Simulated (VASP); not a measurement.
# V2O3 (R-3c) in VASP: single point with LDA+U

Aim: the single point of V2O3 with LDA+U.

Program: VASP 6.6.1. These are calculated values, not measurements. Logs are shortened: lines on timing, memory, paths and dates and some standing lists are left out, and cuts for length are marked.

## 1. The cell of the first run

It takes space group R-3c (No. 167, trigonal). Conventional cell: a = 4.942 Å, b = 4.942 Å, c = 13.990 Å, α = 90.00°, β = 90.00°, γ = 120.00°. Within 2.6 Å of V (site symmetry 3) lie 6 O at 1.97 to 2.04 Å. O (site symmetry 2) has 4 V at 1.97 to 2.04 Å and 2 O at 2.57 Å within 2.6 Å.

## 2. Single point, LDA+U, collinear spin, antiferromagnetic start

The input, INCAR:

```
ALGO     = Normal         # electronic algorithm
EDIFF    = 1E-6           # SCF threshold, eV
ENCUT    = 600            # plane-wave cutoff, eV
GGA_COMPAT= F            
ISIF     = 2              # what is computed and relaxed
ISMEAR   = 0              # smearing method
ISPIN    = 2              # spin polarisation
LASPH    = T              # aspherical terms in the spheres
LCHARG   = F              # write CHGCAR
LDAU     = T              # DFT+U
LDAUJ    = 0.5 0        
LDAUL    = 2 -1           # shell
LDAUPRINT= 1            
LDAUTYPE = 1            
LDAUU    = 4 0            # U, eV
LMAXMIX  = 4              # l up to which the mixer works
LORBIT   = 11             # projections on sites
LREAL    = F              # projectors in reciprocal space
LWAVE    = F              # write WAVECAR
MAGMOM   = 1.6 1.6 -1.6 -1.6 -0.01 -0.01 -0.01 0.01 0.01 0.01 # initial moments
NBANDS   = 59             # bands
NELM     = 200            # most SCF steps
PREC     = Accurate       # precision mode
SIGMA    = 0.05           # smearing width, eV
```

The input, KPOINTS:

```
k-points
0
Gamma
  5 5 5
```

The input, POSCAR:

```
V2O3
1.0
    2.4709073100      1.4265790000      4.6634304300
   -2.4709073100      1.4265790000      4.6634304300
    0.0000000000     -2.8531580000      4.6634304300
V O
4 6
Direct
    0.3500000000      0.3500000000      0.3500000000
    0.1500000000      0.1500000000      0.1500000000
    0.6500000000      0.6500000000      0.6500000000
    0.8500000000      0.8500000000      0.8500000000
    0.9500000000      0.2500000000      0.5500000000
    0.5500000000      0.9500000000      0.2500000000
    0.2500000000      0.5500000000      0.9500000000
    0.0500000000      0.7500000000      0.4500000000
    0.4500000000      0.0500000000      0.7500000000
    0.7500000000      0.4500000000      0.0500000000
```

Potentials or basis: VASP PAW LDA potentials, release 64 (V_sv, O).

On the command line:

```sh
> cat potpaw_LDA.64/V_sv/POTCAR potpaw_LDA.64/O/POTCAR > POTCAR
> mpirun -np 1 vasp_std > vasp.out
```

OUTCAR:

```text
EDIFF = 1E-6
   ENCUT = 600
   ISIF = 2
   ISMEAR = 0
   ISPIN = 2
   LASPH = T
   LORBIT = 11
   LREAL = F
   NELM = 200
   PREC = Accurate

 ion  position               nearest neighbor table
   1  0.350  0.350  0.350-  10 1.97   9 1.97   8 1.97   7 2.04   5 2.04   6 2.04   2 2.80   3 2.89
                             3 2.89   3 2.89
   2  0.150  0.150  0.150-   8 1.97   9 1.97  10 1.97   7 2.04   5 2.04   6 2.04   1 2.80   4 2.89
                             4 2.89   4 2.89
   3  0.650  0.650  0.650-   7 1.97   6 1.97   5 1.97   8 2.04  10 2.04   9 2.04   4 2.80   1 2.89
                             1 2.89   1 2.89
   4  0.850  0.850  0.850-   5 1.97   6 1.97   7 1.97   8 2.04  10 2.04   9 2.04   3 2.80   2 2.89
                             2 2.89   2 2.89
   5  0.950  0.250  0.550-   4 1.97   3 1.97   1 2.04   2 2.04
   6  0.550  0.950  0.250-   3 1.97   4 1.97   1 2.04   2 2.04
   7  0.250  0.550  0.950-   3 1.97   4 1.97   1 2.04   2 2.04
   8  0.050  0.750  0.450-   2 1.97   1 1.97   3 2.04   4 2.04
   9  0.450  0.050  0.750-   1 1.97   2 1.97   3 2.04   4 2.04
  10  0.750  0.450  0.050-   1 1.97   2 1.97   3 2.04   4 2.04

  LATTYP: Found a trigonal (rhomboedric) cell.
 ALAT       =     5.4670004530
 COS(alpha) =     0.5914504993

  Lattice vectors:

 A1 = (   2.4709073100,   1.4265790000,   4.6634304300)
 A2 = (  -2.4709073100,   1.4265790000,   4.6634304300)
 A3 = (   0.0000000000,  -2.8531580000,   4.6634304300)

Analysis of symmetry for initial positions (statically):
=====================================================================
 Subroutine PRICEL returns:
 Original cell was already a primitive cell.

 Routine SETGRP: Setting up the symmetry group for a
 trigonal (rhombohedral) supercell.

 Subroutine GETGRP returns: Found 12 space group operations
 (whereof  6 operations were pure point group operations)
 out of a pool of 12 trial point group operations.

The static configuration has the point symmetry S_6 .
 The point group associated with its full space group is D_3d.

Analysis of symmetry for dynamics (positions and initial velocities):
=====================================================================
 Subroutine PRICEL returns:
 Original cell was already a primitive cell.

 Routine SETGRP: Setting up the symmetry group for a
 trigonal (rhombohedral) supercell.

 Subroutine GETGRP returns: Found 12 space group operations
 (whereof  6 operations were pure point group operations)
 out of a pool of 12 trial point group operations.

The dynamic configuration has the point symmetry S_6 .
 The point group associated with its full space group is D_3d.

[... 312 lines left out ...]
 val. band max:        7.0610183396   @ k =   0.4000   0.4000   0.4000
 cond. band min:       8.0910782223   @ k =   0.0000   0.0000   0.0000
 fundamental gap:      1.0300598827
 Fermi energy:         7.4837378188

 spin component 1

 k-point     1 :       0.0000    0.0000    0.0000
  band No.  band energies     occupation
      1     -57.2179      1.00000
      2     -57.1912      1.00000
      3     -55.5404      1.00000
      4     -55.5114      1.00000
      5     -31.8262      1.00000
      6     -31.6056      1.00000
[... 1110 lines left out ...]
     55      11.5557      0.00000
     56      11.7958      0.00000
 Fermi energy:         7.4837378188

 spin component 2

 k-point     1 :       0.0000    0.0000    0.0000
  band No.  band energies     occupation
      1     -57.2179      1.00000
      2     -57.1912      1.00000
      3     -55.5404      1.00000
      4     -55.5114      1.00000
      5     -31.8262      1.00000
      6     -31.6056      1.00000
[... 1110 lines left out ...]
     55      11.5557      0.00000
     56      11.7958      0.00000
 [bands above 56 left out]

------------------------ aborting loop because EDIFF is reached ----------------------------------------

  FORCE on cell =-STRESS in cart. coord.  units (eV):
  Direction    XX          YY          ZZ          XY          YZ          ZX
  --------------------------------------------------------------------------------------
  -------------------------------------------------------------------------------------
  Total        4.5689993      4.5689993      0.9159108      0.0000000      0.0000000      0.0000000
  in kB       74.2202893     74.2202893     14.8783488      0.0000000      0.0000000      0.0000000
  external PRESSURE =      54.4396424 kB  Pullay stress =       0.0000000 kB

 VOLUME and BASIS-vectors are now :
 -----------------------------------------------------------------------------
  energy-cutoff  :      600.00
  volume of cell :       98.63
      direct lattice vectors                 reciprocal lattice vectors
     2.470907310  1.426579000  4.663430430     0.202354818  0.116829609  0.071478140
    -2.470907310  1.426579000  4.663430430    -0.202354818  0.116829609  0.071478140
     0.000000000 -2.853158000  4.663430430     0.000000000 -0.233659218  0.071478140

 POSITION                                       TOTAL-FORCE (eV/Angst)
 -----------------------------------------------------------------------------------
      0.00000      0.00000      4.89660        -0.000000     -0.000000      0.006809
      0.00000      0.00000      2.09854        -0.000000     -0.000000     -0.006809
      0.00000      0.00000      9.09369        -0.000000     -0.000000     -0.006809
      0.00000      0.00000     11.89175        -0.000000     -0.000000      0.006809
      1.72964      0.14266      8.16100        -0.270890     -0.469195     -0.000000
     -0.98836      1.42658      8.16100         0.541779     -0.000000      0.000000
     -0.74127     -1.56924      8.16100        -0.270890      0.469195     -0.000000
     -1.72964     -0.14266      5.82929         0.270890      0.469195     -0.000000
      0.98836     -1.42658      5.82929        -0.541779     -0.000000      0.000000
      0.74127      1.56924      5.82929         0.270890     -0.469195     -0.000000
 -----------------------------------------------------------------------------------
    total drift:                                0.000000     -0.000000      0.000000

  FREE ENERGIE OF THE ION-ELECTRON SYSTEM (eV)
  ---------------------------------------------------
  free  energy   TOTEN  =       -87.1759100851 eV

  energy  without entropy=      -87.1759100851  energy(sigma->0) =      -87.17591009

 total charge

# of ion       s       p       d       tot
------------------------------------------
    1        2.247   6.268   2.965  11.480
    2        2.247   6.268   2.965  11.480
    3        2.247   6.268   2.965  11.480
    4        2.247   6.268   2.965  11.480
    5        1.543   3.529   0.000   5.072
    6        1.543   3.529   0.000   5.072
    7        1.543   3.529   0.000   5.072
    8        1.543   3.529   0.000   5.072
    9        1.543   3.529   0.000   5.072
   10        1.543   3.529   0.000   5.072
--------------------------------------------------
tot         18.244  46.249  11.860  76.352

 magnetization (x)

# of ion       s       p       d       tot
------------------------------------------
    1        0.009   0.012   1.755   1.776
    2        0.009   0.012   1.755   1.776
    3       -0.009  -0.012  -1.755  -1.776
    4       -0.009  -0.012  -1.755  -1.776
    5        0.001  -0.006   0.000  -0.004
    6        0.001  -0.006   0.000  -0.004
    7        0.001  -0.006   0.000  -0.004
    8       -0.001   0.006   0.000   0.004
    9       -0.001   0.006   0.000   0.004
   10       -0.001   0.006   0.000   0.004
--------------------------------------------------
tot          0.000   0.000  -0.000  -0.000
```

OSZICAR:

```text
N       E                     dE             d eps       ncg     rms          rms(c)
DAV:   1     0.140650077476E+04    0.14065E+04   -0.54340E+04  4564   0.186E+03
DAV:   2     0.459010264598E+02   -0.13606E+04   -0.12916E+04  4627   0.574E+02
DAV:   3    -0.100125130440E+03   -0.14603E+03   -0.14232E+03  4941   0.191E+02
DAV:   4    -0.104719807903E+03   -0.45947E+01   -0.45088E+01  5729   0.319E+01
DAV:   5    -0.104784086010E+03   -0.64278E-01   -0.64114E-01  5292   0.405E+00    0.526E+01
DAV:   6    -0.867133606698E+02    0.18071E+02   -0.14965E+02  5954   0.698E+01    0.204E+01
DAV:   7    -0.863630659682E+02    0.35029E+00   -0.24128E+01  5598   0.333E+01    0.188E+01
DAV:   8    -0.868471335653E+02   -0.48407E+00   -0.48344E+00  5477   0.803E+00    0.836E+00
DAV:   9    -0.870929295540E+02   -0.24580E+00   -0.56977E-01  5728   0.478E+00    0.243E+00
DAV:  10    -0.871462560554E+02   -0.53327E-01   -0.87210E-02  4992   0.183E+00    0.191E+00
DAV:  11    -0.871709993788E+02   -0.24743E-01   -0.25954E-02  5421   0.927E-01    0.671E-01
DAV:  12    -0.871753955384E+02   -0.43962E-02   -0.92009E-03  5504   0.664E-01    0.349E-01
DAV:  13    -0.871758792276E+02   -0.48369E-03   -0.68943E-04  5692   0.180E-01    0.123E-01
DAV:  14    -0.871758888920E+02   -0.96644E-05   -0.27787E-04  5013   0.809E-02    0.573E-02
DAV:  15    -0.871759116330E+02   -0.22741E-04   -0.52831E-05  5341   0.444E-02    0.491E-02
DAV:  16    -0.871759104391E+02    0.11939E-05   -0.95992E-06  4493   0.203E-02    0.167E-02
DAV:  17    -0.871759100851E+02    0.35402E-06   -0.34955E-06  4626   0.996E-03
   1 F= -.87175910E+02 E0= -.87175910E+02  d E =-.409794E-34  mag=     0.0000
```

stdout:

```text
POSCAR found type information on POSCAR V O
 POSCAR found :  2 types and      10 ions
 scaLAPACK will be used
 LDA part: xc-table for (Slater(with rela. corr.)+CA(PZ))
 , standard interpolation
 POSCAR, INCAR and KPOINTS ok, starting setup
 FFT: planning ... GRIDC
 FFT: planning ... GRID_SOFT
 FFT: planning ... GRID
 WAVECAR not read
 entering main loop
```

It took 18 min on 1 thread of AMD EPYC 7R43 (Zen 3), shared host; peak memory 0.33 GiB.

What came out:

```yaml
Free_energy: -87.1759 eV
Pressure: 5.4 GPa
Largest_force: 0.542 eV/Å
Band_gap_on_the_k_mesh: 1.03 eV (least direct gap 1.32 eV)
Net_moment: 0.00 μB per cell
Site_moments: V +1.78, -1.78 (each value once); O -0.00, +0.00 (each value once) μB
Valence_electrons_inside_the_program's_atomic_spheres: V 11.48; O 5.07
```

Forces in eV/Å, atoms in the order of the input:
```
V    0.000  0.000  0.007
V    0.000  0.000 -0.007
V    0.000  0.000 -0.007
V    0.000  0.000  0.007
O   -0.271 -0.469  0.000
O    0.542  0.000  0.000
O   -0.271  0.469  0.000
O    0.271  0.469  0.000
O   -0.542  0.000  0.000
O    0.271 -0.469  0.000
```

Eigenvalues of the final occupation matrices:
| site | spin | trace | eigenvalues |
| --- | --- | --- | --- |
| site 1 d | 1 | 2.38 | 0.10 0.24 0.24 0.90 0.90 |
| site 1 d | 2 | 0.62 | 0.05 0.05 0.09 0.21 0.21 |
| site 2 d | 1 | 2.38 | 0.10 0.24 0.24 0.90 0.90 |
| site 2 d | 2 | 0.62 | 0.05 0.05 0.09 0.21 0.21 |
| site 3 d | 1 | 0.62 | 0.05 0.05 0.09 0.21 0.21 |
| site 3 d | 2 | 2.38 | 0.10 0.24 0.24 0.90 0.90 |
| site 4 d | 1 | 0.62 | 0.05 0.05 0.09 0.21 0.21 |
| site 4 d | 2 | 2.38 | 0.10 0.24 0.24 0.90 0.90 |

Caveat: the stress differs along the axes, from 1 to 7 GPa.
